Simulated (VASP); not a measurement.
# Al3B2Sb (Cm) in VASP: relaxation of cell and atoms with PBE

Aim: the relaxation of cell and atoms of Al3B2Sb with PBE.

All numbers are computed with VASP 6.6.1; they aren't measurements. Logs are shortened: lines on timing, memory, paths and dates and some standing lists are left out, and cuts for length are marked.

## 1. The cell of the first run

The structure is monoclinic, space group Cm (No. 8). Conventional cell: a = 5.283 Å, b = 3.057 Å, c = 11.179 Å, α = 90.00°, β = 99.75°, γ = 90.00°. Al (site symmetry m) has 6 B at 2.35 to 2.45 Å and 3 Sb at 3.03 to 3.09 Å and 6 Al at 3.05 to 3.06 Å within 3.1 Å. Al (site symmetry m) has 6 B at 2.41 to 2.51 Å and 9 Al at 2.82 to 3.06 Å within 3.2 Å. Al (site symmetry m) has 9 Al at 2.82 to 3.06 Å and 1 Sb at 2.95 Å within 3.7 Å. Within 2.3 Å of B (site symmetry m) lie 3 B at 1.77 Å. Within 2.4 Å of B (site symmetry m) lie 3 B at 1.77 Å and 3 Al at 2.35 to 2.36 Å. Within 3.9 Å of Sb (site symmetry m) lie 4 Al at 2.95 to 3.09 Å and 6 Sb at 3.05 to 3.06 Å.

## 2. Relaxation of cell and atoms, PBE

Input file INCAR:

```
ALGO = Normal ; EDIFF = 1E-7
EDIFFG = -0.04 ; ENCUT = 500
GGA = PE ; GGA_COMPAT = False
IBRION = 2 ; ISIF = 3
ISMEAR = 0 ; LASPH = True
LCHARG = False ; LREAL = False
LWAVE = False ; NELM = 120
NELMIN = 4 ; NSW = 90
PREC = Accurate ; SIGMA = 0.1
```

Input file KPOINTS:

```
k-points
0
Gamma
  6 6 2
```

Input file POSCAR:

```
Al3B2Sb
1.0
    2.6412530474     -1.5284727358      0.0000000000
    2.6412530474      1.5284727358      0.0000000000
   -1.8932541406      0.0000000000     11.0179855886
Al B Sb
3 2 1
Direct
    0.0545654823      0.0545654823      0.1376001091
    0.9430776936      0.9430776936      0.8339816331
    0.5389380374      0.5389380374      0.6336565208
    0.3314281821      0.3314281821      0.9830898193
    0.6693058115      0.6693058115      0.9957821240
    0.4562298480      0.4562298480      0.3658897938
```

Potentials or basis: VASP PAW PBE potentials, release 64 (Al, B, Sb).

Started as:

```console
> cat potpaw_PBE.64/Al/POTCAR potpaw_PBE.64/B/POTCAR potpaw_PBE.64/Sb/POTCAR > POTCAR
> mpirun -np 1 vasp_std > vasp.out
```

OUTCAR:

```text
EDIFF = 1E-7
   EDIFFG = -0.04
   ENCUT = 500
   GGA = PE
   IBRION = 2
   ISIF = 3
   ISMEAR = 0
   LASPH = True
   LREAL = False
   NELM = 120
   NELMIN = 4
   NSW = 90
   PREC = Accurate

 ion  position               nearest neighbor table
   1  0.055  0.055  0.138-   5 2.35   5 2.35   5 2.36   4 2.45   4 2.45   4 2.45   6 3.03   6 3.09
                             6 3.09   2 3.35
   2  0.943  0.943  0.834-   4 2.41   4 2.41   4 2.41   5 2.50   5 2.51   5 2.51   3 2.82   3 2.83
                             3 2.83   1 3.35
   3  0.539  0.539  0.634-   2 2.82   2 2.83   2 2.83   6 2.95
   4  0.331  0.331  0.983-   5 1.77   5 1.77   5 1.77   2 2.41   2 2.41   2 2.41   1 2.45   1 2.45
                             1 2.45
   5  0.669  0.669  0.996-   4 1.77   4 1.77   4 1.77   1 2.35   1 2.35   1 2.36   2 2.50   2 2.51
                             2 2.51
   6  0.456  0.456  0.366-   3 2.95   1 3.03   1 3.09   1 3.09

  LATTYP: Found a base centered monoclinic cell.
 ALAT       =     5.2825060948
 B/A-ratio  =     0.5786922754
 C/A-ratio  =     2.1163182596
 COS(beta)  =    -0.1693510640

  Lattice vectors:

 A1 = (   2.6412530474,  -1.5284727358,   0.0000000000)
 A2 = (   2.6412530474,   1.5284727358,   0.0000000000)
 A3 = (  -1.8932541406,   0.0000000000,  11.0179855886)

Analysis of symmetry for initial positions (statically):
=====================================================================
 Subroutine PRICEL returns:
 Original cell was already a primitive cell.

 Routine SETGRP: Setting up the symmetry group for a
 base centered monoclinic supercell.

 Subroutine GETGRP returns: Found  2 space group operations
 (whereof  2 operations were pure point group operations)
 out of a pool of  4 trial point group operations.

The static configuration has the point symmetry C_1h.

Analysis of symmetry for dynamics (positions and initial velocities):
=====================================================================
 Subroutine PRICEL returns:
 Original cell was already a primitive cell.

 Routine SETGRP: Setting up the symmetry group for a
 base centered monoclinic supercell.

 Subroutine GETGRP returns: Found  2 space group operations
 (whereof  2 operations were pure point group operations)
 out of a pool of  4 trial point group operations.

The dynamic configuration has the point symmetry C_1h.

 Subroutine INISYM returns: Found  2 space group operations
 (whereof  2 operations are pure point group operations),
[... 133 lines left out ...]
   LEPSILON=     F    determine dielectric tensor
   LRPA    =     F    only Hartree local field effects (RPA)
 conjugate gradient relaxation of ions
 non-spin polarized calculation
 Gauss-broadening in eV      SIGMA  =   0.10
  energy-cutoff  :      500.00
  volume of cell :       88.96
 maximum number of plane-waves:      2292
 NGX is ok and might be reduce to    24

--------------------------------------- Ionic step        1  -------------------------------------------

 number of electron      19.9999999 magnetization

 Free energy of the ion-electron system (eV)
  ---------------------------------------------------
  ext. energy  EPLUGINS =         0.00000000
  ---------------------------------------------------
  free energy    TOTEN  =       -28.03237434 eV

  energy without entropy =      -28.01710817  energy(sigma->0) =      -28.02474126

------------------------ aborting loop because EDIFF is reached ----------------------------------------

  FORCE on cell =-STRESS in cart. coord.  units (eV):
  Direction    XX          YY          ZZ          XY          YZ          ZX
  --------------------------------------------------------------------------------------
  -------------------------------------------------------------------------------------
  Total        0.6719245      0.8057607     -1.2091828      0.0000000      0.0000000     -0.1659083
  in kB       12.1012751     14.5116480    -21.7772305      0.0000000      0.0000000     -2.9879873
  external PRESSURE =       1.6118975 kB  Pullay stress =       0.0000000 kB
[... 101 lines left out ...]
  FREE ENERGIE OF THE ION-ELECTRON SYSTEM (eV)
  ---------------------------------------------------
  free  energy   TOTEN  =       -27.9940817287 eV

  energy  without entropy=      -27.9920441632  energy(sigma->0) =      -27.99306295

[... ionic steps 4 to 9 ...]

--------------------------------------- Ionic step       10  -------------------------------------------

 number of electron      20.0000000 magnetization

------------------------ aborting loop because EDIFF is reached ----------------------------------------
[... 75 lines left out ...]
--------------------------------------- Ionic step       12  -------------------------------------------

 number of electron      20.0000000 magnetization

 Free energy of the ion-electron system (eV)
  ---------------------------------------------------
  ext. energy  EPLUGINS =         0.00000000
  ---------------------------------------------------
  free energy    TOTEN  =       -28.08728302 eV

  energy without entropy =      -28.08178749  energy(sigma->0) =      -28.08453525

 E-fermi :   8.3063     XC(G=0): -10.5316

 val. band max:        8.2586497107   @ k =  -0.3333   0.3333   0.5000
 cond. band min:       8.3505776913   @ k =  -0.3333   0.1667   0.5000
 fundamental gap:      0.0919279806
 Fermi energy:         8.3063018976

 k-point     1 :       0.0000    0.0000    0.0000
  band No.  band energies     occupation
      1      -5.9849      2.00000
      2      -4.6097      2.00000
      3      -1.7237      2.00000
      4       0.6800      2.00000
      5       1.7460      2.00000
      6       6.4341      2.00000
      7       7.2650      2.00000
      8       7.2709      2.00000
      9       7.9669      2.00000
     10      12.1221      0.00000
     11      12.1683      0.00000
     12      14.3386      0.00000
     13      14.9360      0.00000
     14      14.9660      0.00000
[... 377 lines left out ...]
      1      -2.6066      2.00000
      2      -0.5674      2.00000
      3       0.1636      2.00000
      4       2.2251      2.00000
      5       2.6687      2.00000
      6       3.6605      2.00000
      7       4.1819      2.00000
      8       5.4921      2.00000
      9       6.0991      2.00000
     10       7.4158      2.00000
     11       7.7807      2.00000
     12       8.9742      0.00000
     13       9.5157      0.00000
     14      10.1029      0.00000

 [... further k-points ...]
[... 5 lines left out ...]
  --------------------------------------------------------------------------------------
  -------------------------------------------------------------------------------------
  Total       -0.0348007     -0.0737178      0.0302981      0.0000000      0.0000000     -0.0105247
  in kB       -0.6285216     -1.3313870      0.5472016      0.0000000      0.0000000     -0.1900819
  external PRESSURE =      -0.4709023 kB  Pullay stress =       0.0000000 kB
[... 21 lines left out ...]
  FREE ENERGIE OF THE ION-ELECTRON SYSTEM (eV)
  ---------------------------------------------------
  free  energy   TOTEN  =       -28.0872830168 eV

  energy  without entropy=      -28.0817874906  energy(sigma->0) =      -28.08453525

 reached required accuracy - stopping structural energy minimisation
```

It took 5.2 min on 1 thread of Intel Xeon 8481C, shared host; peak memory 0.24 GiB.

Results:

```
Free energy                           : -28.0873 eV
Relaxed volume                        : 14.79 Å³/atom
Relaxed cell                          : a = 3.075 Å, b = 3.075 Å, c = 11.000 Å, α = 98.93°, β = 98.93°, γ = 60.11°
Space group after relaxing (to 0.1 Å) : Cm (No. 8)
Energy gained by relaxing             : 9.2 meV/atom
Ionic steps                           : 12
Pressure after relaxing               : 0.0 GPa
Largest force after relaxing          : 0.035 eV/Å
Band gap on the k mesh                : zero (bands 10 and 11 overlap by 5.10 eV)
```

Forces on the atoms (eV/Å):
```
Al  -0.012  0.000  0.029
Al  -0.003  0.000 -0.034
Al   0.004  0.000  0.026
B   -0.010  0.000 -0.006
B   -0.001  0.000  0.009
Sb   0.021  0.000 -0.024
```

Step by step:
| step | energy change (eV) | largest force (eV/Å) | pressure (GPa) | volume (Å³) |
| --- | --- | --- | --- | --- |
| 1 | 0.0000 | 0.2494 | 0.16 | 88.96 |
| 2 | -0.0273 | 0.3381 | -0.33 | 89.15 |
| 3 | 0.0383 | 0.3305 | -1.60 | 89.61 |
| 4 | -0.0362 | 0.3159 | -0.74 | 89.27 |
| 5 | -0.0464 | 0.1190 | 0.13 | 88.37 |
| 6 | -0.0464 | 0.1085 | 0.19 | 88.32 |
| 7 | -0.0503 | 0.1070 | 0.28 | 88.36 |
| 8 | -0.0504 | 0.0913 | 0.27 | 88.35 |
| 9 | -0.0526 | 0.0731 | -0.14 | 88.72 |
| 10 | -0.0532 | 0.0678 | -0.52 | 89.09 |
| 11 | -0.0546 | 0.0447 | -0.23 | 88.85 |
| 12 | -0.0549 | 0.0345 | -0.05 | 88.71 |

Final structure:
```cif
data_structure
_symmetry_space_group_name_H-M 'P 1'
_symmetry_Int_Tables_number 1
_cell_length_a 3.0748
_cell_length_b 3.0748
_cell_length_c 11.0004
_cell_angle_alpha 98.930
_cell_angle_beta 98.930
_cell_angle_gamma 60.114
_cell_volume 88.71
loop_
_atom_site_label
_atom_site_type_symbol
_atom_site_fract_x
_atom_site_fract_y
_atom_site_fract_z
_atom_site_occupancy
Al1 Al 0.05551 0.05551 0.14143 1
Al2 Al 0.94341 0.94341 0.83464 1
Al3 Al 0.53773 0.53773 0.62980 1
B1 B 0.33153 0.33153 0.98580 1
B2 B 0.66962 0.66962 0.99936 1
Sb1 Sb 0.45575 0.45575 0.35897 1
```

Caveat: the k points lie up to 0.39 Å⁻¹ apart in the final cell, too coarse for converged energies and pressures of a metal; spin-orbit coupling is left out, which moves the levels of the heavy elements.

The gap in the log of VASP goes by the Fermi energy; the results here count the filled bands.